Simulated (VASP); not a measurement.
# BN (Fmm2) in VASP: elastic constants with PBE

Aim: the elastic constants of BN with PBE.

Program: VASP 6.6.1. These are calculated values, not measurements. Logs are shortened: lines on timing, memory, paths and dates and some standing lists are left out, and cuts for length are marked.

## (1) The cell of the first run

The structure is orthorhombic, space group Fmm2 (No. 42). Conventional cell: a = 2.512 Å, b = 8.613 Å, c = 4.351 Å, α = 90.00°, β = 90.00°, γ = 90.00°. Within 1.9 Å of B (site symmetry mm2) lie 3 N at 1.45 Å. N (site symmetry mm2) has 3 B at 1.45 Å within 1.9 Å.

## (2) Elastic constants, PBE

Input file INCAR:

```
PREC     = Accurate       # precision mode
ENCUT    = 600            # plane-wave cutoff, eV
EDIFF    = 1E-8           # SCF threshold, eV
ISMEAR   = 0              # smearing method
SIGMA    = 0.01           # smearing width, eV
LREAL    = False          # projectors in reciprocal space
LASPH    = True           # aspherical terms in the spheres
NELM     = 100            # most SCF steps
ALGO     = Normal         # electronic algorithm
ISIF     = 3              # what is computed and relaxed
LWAVE    = False          # write WAVECAR
LCHARG   = False          # write CHGCAR
GGA      = PE             # functional
IBRION   = 6              # ionic algorithm
NFREE    = 2            
POTIM    = 0.015          # step
NSW      = 1              # ionic steps
```

Input file KPOINTS:

```
Automatic mesh
0
Gamma
  12 12 12
```

Input file POSCAR:

```
BN
1.0
    0.0000000000      4.3064692998      2.1754626848
    1.2561058755      0.0000000000      2.1754626848
    1.2561058755      4.3064692998      0.0000000000
B N
1 1
Direct
    0.0000229540      0.0000229540      0.9999770460
    0.6666770360      0.6666770360      0.3333229640
```

Potentials or basis: VASP PAW PBE potentials, release 64 (B, N).

On the command line:

```console
> cat potpaw_PBE.64/B/POTCAR potpaw_PBE.64/N/POTCAR > POTCAR
> mpirun -np 1 vasp_std > vasp.out
```

OUTCAR:

```text
PREC = Accurate
   ENCUT = 600
   EDIFF = 1E-8
   ISMEAR = 0
   LREAL = False
   LASPH = True
   NELM = 100
   ISIF = 3
   GGA = PE
   IBRION = 6
   NFREE = 2
   POTIM = 0.015
   NSW = 1

 ion  position               nearest neighbor table
   1  0.000  0.000  1.000-   2 1.45   2 1.45   2 1.45
   2  0.667  0.667  0.333-   1 1.45   1 1.45   1 1.45

  LATTYP: Found a face centered orthorhombic cell.
 ALAT       =     2.5122117510
 B/A-ratio  =     1.7319102850
 C/A-ratio  =     3.4284285933

  Lattice vectors:

 A1 = (   0.0000000000,   4.3064692998,   2.1754626848)
 A2 = (  -1.2561058755,   4.3064692998,   0.0000000000)
 A3 = (  -1.2561058755,   0.0000000000,   2.1754626848)

Analysis of symmetry for initial positions (statically):
=====================================================================
 Subroutine PRICEL returns:
 Original cell was already a primitive cell.

 Routine SETGRP: Setting up the symmetry group for a
 face centered orthorhombic supercell.

 Subroutine GETGRP returns: Found  4 space group operations
 (whereof  4 operations were pure point group operations)
 out of a pool of  8 trial point group operations.

The static configuration has the point symmetry C_2v.

Analysis of symmetry for dynamics (positions and initial velocities):
=====================================================================
 Subroutine PRICEL returns:
 Original cell was already a primitive cell.

 Routine SETGRP: Setting up the symmetry group for a
 face centered orthorhombic supercell.

 Subroutine GETGRP returns: Found  4 space group operations
 (whereof  4 operations were pure point group operations)
 out of a pool of  8 trial point group operations.

The dynamic configuration has the point symmetry C_2v.

 Subroutine INISYM returns: Found  4 space group operations
 (whereof  4 operations are pure point group operations),
 and found     1 'primitive' translations

----------------------------------------------------------------------------------------

                                     Primitive cell

  volume of cell :      23.5358

  direct lattice vectors                    reciprocal lattice vectors
     0.000000000  4.306469300  2.175462685    -0.398055618  0.116104392  0.229836165
     1.256105876  0.000000000  2.175462685     0.398055618 -0.116104392  0.229836165
     1.256105876  4.306469300  0.000000000     0.398055618  0.116104392 -0.229836165

  length of vectors
     4.824760691  2.512058889  4.485920173     0.474081393  0.474081393  0.474081393

  position of ions in fractional coordinates (direct lattice)
     0.000022954  0.000022954  0.999977046
     0.666677036  0.666677036  0.333322964

  ion indices of the primitive-cell ions
   primitive index   ion index
                 1           1
                 2           2

----------------------------------------------------------------------------------------

 KPOINTS: Automatic mesh

Automatic generation of k-mesh.
 Grid dimensions read from file:
 generate k-points for:   12   12   12

 Generating k-lattice:

  Cartesian coordinates                     Fractional coordinates (reciprocal lattice)
    -0.033171301  0.009675366  0.019153014     0.083333333  0.000000000  0.000000000
     0.033171301 -0.009675366  0.019153014     0.000000000  0.083333333  0.000000000
     0.033171301  0.009675366 -0.019153014     0.000000000  0.000000000  0.083333333

  Length of vectors
     0.039506783  0.039506783  0.039506783

  Shift w.r.t. Gamma in fractional coordinates (k-lattice)
     0.000000000  0.000000000  0.000000000

 Subroutine IBZKPT returns following result:
 ===========================================

 Found    280 irreducible k-points:

 Following reciprocal coordinates:
            Coordinates               Weight
  0.000000  0.000000  0.000000      1.000000
  0.083333  0.000000 -0.000000      8.000000
[... 57 lines left out ...]
   EFERMI_NEDOS =   21; number of points for ismear=-14 and -15
   IALGO  =     38    algorithm
   IMIX   =      4    mixing-type and parameters
     AMIX     =   0.40;   BMIX     =  1.00
     AMIX_MAG =   1.60;   BMIX_MAG =  1.00
  volume/ion in A,a.u.               =      11.77        79.41
  Fermi-wavevector in a.u.,A,eV,Ry     =   1.142515  2.159039 17.760223  1.305340
  Thomas-Fermi vector in A             =   2.279212
   LORBIT       =      0    0 simple, 1 ext, 2 COOP (PROOUT), +10 PAW based schemes
   GGA     = PE    functional components
   LHFCALC =     F    Hartree Fock is set to
   AEXX    =    0.0000 exact exchange contribution
   IVDW    =     0    specifies the selected vdW correction
   LEPSILON=     F    determine dielectric tensor
   LRPA    =     F    only Hartree local field effects (RPA)
 finite differences with symmetry
 non-spin polarized calculation
 Gauss-broadening in eV      SIGMA  =   0.01
  energy-cutoff  :      600.00
  volume of cell :       23.54
 maximum number of plane-waves:       811
   NGX = 19   NGY =  9   NGZ = 17

--------------------------------------- Ionic step        1  -------------------------------------------

 number of electron       8.0000000 magnetization

 Free energy of the ion-electron system (eV)
  ---------------------------------------------------
  ext. energy  EPLUGINS =         0.00000000
  ---------------------------------------------------
  free energy    TOTEN  =       -17.60668066 eV

  energy without entropy =      -17.60668066  energy(sigma->0) =      -17.60668066

------------------------ aborting loop because EDIFF is reached ----------------------------------------

  FORCE on cell =-STRESS in cart. coord.  units (eV):
  Direction    XX          YY          ZZ          XY          YZ          ZX
  --------------------------------------------------------------------------------------
  -------------------------------------------------------------------------------------
  Total       -0.0041968     -0.0291274     -0.0041014      0.0000000      0.0000000      0.0000000
  in kB       -0.2856902     -1.9828166     -0.2792013      0.0000000      0.0000000      0.0000000
  external PRESSURE =      -0.8492360 kB  Pullay stress =       0.0000000 kB
[... 89 lines left out ...]
  FREE ENERGIE OF THE ION-ELECTRON SYSTEM (eV)
  ---------------------------------------------------
  free  energy   TOTEN  =       -17.5948795034 eV

  energy  without entropy=      -17.5948795034  energy(sigma->0) =      -17.59487950

[... ionic steps 4 to 22 ...]

--------------------------------------- Ionic step       23  -------------------------------------------

 number of electron       8.0000000 magnetization

------------------------ aborting loop because EDIFF is reached ----------------------------------------
[... 67 lines left out ...]
--------------------------------------- Ionic step       25  -------------------------------------------

 number of electron       8.0000000 magnetization

 Free energy of the ion-electron system (eV)
  ---------------------------------------------------
  ext. energy  EPLUGINS =         0.00000000
  ---------------------------------------------------
  free energy    TOTEN  =       -17.60221054 eV

  energy without entropy =      -17.60221054  energy(sigma->0) =      -17.60221054

 E-fermi :   0.5367     XC(G=0):  -8.3890

 val. band max:        0.4290858172   @ k =   0.5000  -0.3333   0.1667
 cond. band min:       4.7370979588   @ k =   0.0000   0.0000   0.0000
 fundamental gap:      4.3080121416
 Fermi energy:         0.5367118224

 k-point     1 :       0.0000    0.0000    0.0000
  band No.  band energies     occupation
      1     -17.2248      2.00000
      2      -4.5451      2.00000
      3      -1.1195      2.00000
      4      -0.7745      2.00000
      5       4.7371      0.00000
      6      11.6762      0.00000
      7      12.1577      0.00000
      8      12.6326      0.00000
[... 243 lines left out ...]
 k-point    24 :      -0.4167    0.1667   -0.0000
  band No.  band energies     occupation
      1     -13.9222      2.00000
      2      -8.1458      2.00000
      3      -5.0254      2.00000
      4      -0.1119      2.00000
      5       5.1731      0.00000
      6      11.8705      0.00000
      7      13.4187      0.00000
      8      14.3695      0.00000

 [... further k-points ...]
[... 5 lines left out ...]
  --------------------------------------------------------------------------------------
  -------------------------------------------------------------------------------------
  Total        0.1835250     -0.0291124     -0.1635729      0.0000000      0.0000000      0.0000000
  in kB       12.4932863     -1.9817951    -11.1350618      0.0000000      0.0000000      0.0000000
  external PRESSURE =      -0.2078569 kB  Pullay stress =       0.0000000 kB
[... 17 lines left out ...]
  FREE ENERGIE OF THE ION-ELECTRON SYSTEM (eV)
  ---------------------------------------------------
  free  energy   TOTEN  =       -17.6022105361 eV

  energy  without entropy=      -17.6022105361  energy(sigma->0) =      -17.60221054

 INTERNAL STRAIN TENSORS FROM STRAINED CELLS
 ============================================

 INTERNAL STRAIN TENSOR FOR ION    1 for displacements in x,y,z  (eV/Angst):
          X           Y           Z          XY          YZ          ZX
  --------------------------------------------------------------------------------
  x     0.00000     0.00000     0.00000     0.00000     0.00000    11.82164
  y     0.00000     0.00000     0.00000    -0.00000    -0.01423     0.00000
  z    11.85930    -0.01509   -11.90133     0.00036     0.00054    -0.00074

 INTERNAL STRAIN TENSORS FROM DISPLACED ATOMS
 ============================================

 INTERNAL STRAIN TENSOR FOR ION    1 for displacements in x,y,z  (eV/Angst):
          X           Y           Z          XY          YZ          ZX
  --------------------------------------------------------------------------------
  x     0.00000     0.00000     0.00000     0.00000     0.00000    11.83119
  y     0.00000     0.00000     0.00000     0.00000    -0.01420     0.00000
  z    11.81643    -0.01406   -11.84107     0.00000     0.00000     0.00000

 INTERNAL STRAIN TENSOR FOR ION    2 for displacements in x,y,z  (eV/Angst):
          X           Y           Z          XY          YZ          ZX
  --------------------------------------------------------------------------------
  x     0.00000     0.00000     0.00000     0.00000     0.00000   -11.82695
  y     0.00000     0.00000     0.00000     0.00000     0.01441     0.00000
  z   -11.81685     0.00675    11.83591     0.00000     0.00000     0.00000

 Eigenvectors and eigenvalues of the dynamical matrix
 ----------------------------------------------------

   1 f  =   40.209838 THz   252.645861 2PiTHz 1341.255808 cm-1   166.294451 meV
             X         Y         Z           dx          dy          dz
      1.256106  4.306469  0.000100     0.751189    0.000000    0.000000
      1.256106  4.306469  2.900662    -0.660087    0.000000    0.000000
[... 21 lines left out ...]
   6 f/i=    0.001089 THz     0.006844 2PiTHz    0.036336 cm-1     0.004505 meV
             X         Y         Z           dx          dy          dz
      1.256106  4.306469  0.000100    -0.000000   -0.660123    0.000000
      1.256106  4.306469  2.900662    -0.000000   -0.751157    0.000000

--------------------------------------------------------------------------------------------------------

 ELASTIC MODULI CONTR FROM IONIC RELAXATION (kBar)
 Direction    XX          YY          ZZ          XY          YZ          ZX
 --------------------------------------------------------------------------------
 XX        -235.5374      0.2074    235.9729      0.0000      0.0000      0.0000
 YY           0.2074     -0.0002     -0.2077      0.0000      0.0000      0.0000
 ZZ         235.9729     -0.2077   -236.4093      0.0000     -0.0000      0.0000
 XY           0.0000      0.0000      0.0000      0.0000      0.0000      0.0000
 YZ           0.0000      0.0000     -0.0000      0.0000     -0.0010      0.0000
 ZX           0.0000      0.0000      0.0000      0.0000      0.0000   -236.0240
 --------------------------------------------------------------------------------

 TOTAL ELASTIC MODULI (kBar)
 Direction    XX          YY          ZZ          XY          YZ          ZX
 --------------------------------------------------------------------------------
 XX        6723.8742     -1.1059   1501.3044      0.0000      0.0000      0.0000
 YY          -1.1059      6.9102     -6.2591      0.0000      0.0000      0.0000
 ZZ        1501.3044     -6.2591   6728.8830      0.0000     -0.0000      0.0000
 XY           0.0000      0.0000      0.0000      1.6171      0.0000      0.0000
 YZ           0.0000      0.0000     -0.0000      0.0000     -4.0856      0.0000
 ZX           0.0000      0.0000      0.0000      0.0000      0.0000   2610.2457
 --------------------------------------------------------------------------------
```

Wall time 28 min (1 thread of Intel Xeon Platinum 8259CL at 2.50GHz (Skylake/Cascade Lake), shared host); peak memory 0.39 GiB.

Results:

- Voigt bulk modulus: 183 GPa
- Highest phonon frequency at Γ, LO-TO splitting left out: 1341 cm⁻¹

Phonon frequencies in cm⁻¹ (negative: imaginary):
```csv
q point,frequencies
"(0.000, 0.000, 0.000)",0 0 0 778 1341 1341
```

Elastic tensor in Voigt notation (GPa, in the Cartesian axes of the cell as first typed):
```
672   0 150   0   0   0
  0   1  -1   0   0   0
150  -1 673   0   0   0
  0   0   0   0   0   0
  0   0   0   0 261   0
  0   0   0   0   0   0
```

Clamped-ion elastic tensor (GPa):
```
696   0 126   0   0   0
  0   1  -1   0   0   0
126  -1 696   0   0   0
  0   0   0   0   0   0
  0   0   0   0 285   0
  0   0   0   0   0   0
```

Pressure term: the cell is under a tension of 0.08 GPa (a pressure of −0.08 GPa), the mean of the first three numbers on the first "in kB" line of OUTCAR. With IBRION = 6, VASP's tables follow a convention in which the nine constants of the upper-left block (C11, C12, …, C33) lack the cell's pressure, while stability, moduli and sound speeds follow from the slopes of stress against strain, which include it. So 0.08 GPa was taken from those nine, and the others, such as C44, are unchanged. The table in the OUTCAR excerpt is as VASP printed it.

Caveat: the elastic tensor has a negative eigenvalue, so either the cell is unstable as it stands or the mesh is too thin.
